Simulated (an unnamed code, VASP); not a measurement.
**CoO in VASP and in the unnamed code**

```
CELL_PARAMETERS angstrom
0.00000 2.10269 2.10269
2.10269 0.00000 2.10269
2.10269 2.10269 0.00000
ATOMIC_POSITIONS crystal
Co 0.00000 0.00000 0.00000
O 0.50000 0.50000 0.50000
```

Alike in both runs: task single point; functional revPBE; k mesh 11 × 11 × 11; occupations fermi-dirac, width 0.05 eV; collinear spin.

|  | VASP | unnamed code |
| --- | --- | --- |
| version | VASP 6.6.1 | unnamed code |
| potentials or method | VASP PAW PBE potentials, release 64 (Co_sv, O_h) | unnamed-code PAW |
| plane-wave cutoff (eV) | 1340 | 420 |
| valence electrons in the cell | 23 | 23 |

The unnamed code gave:

| Item | Value |
| --- | --- |
| gap on the k mesh at the Fermi level (eV) | none |
| pressure (GPa) | 10.0 |
| net moment per atom (μB) | 1.43 |
| size of the moment on the site where the two differ most (μB) | 0.30 |

Q: Which values does VASP return?

A: gap on the k mesh at the Fermi level (eV): none; pressure (GPa): 9.4; net moment per atom (μB): 1.43; size of the moment on the site where the two differ most (μB): 0.22.

VASP's potentials were made for PBE, not for revPBE. Site moments also hang on the region over which each program counts them. A gap of «none» marks a metal or a gap that the smearing closes. With one functional, cell and mesh, what is left measures potentials, basis and numerics.

Run times:

|  | VASP | unnamed code |
| --- | --- | --- |
| wall time | not given | 8.5 s |
| run on | 1 core | 2 threads |
| processor | Intel Xeon Platinum 8259CL (Skylake/Cascade Lake) | Intel Xeon Platinum 8488C (Sapphire Rapids) |
| launch command | `mpirun -np 1 vasp_std > vasp.out` | `dft run input.yaml --threads 2 --pin off --max-ram 5120MiB --backend cpu --events-out ev --progress --plain --runs-dir out` |

Each run was timed once on a host shared with other jobs, which can slow it. A run may also have computed things that aren't shown. The unnamed code was a development build.
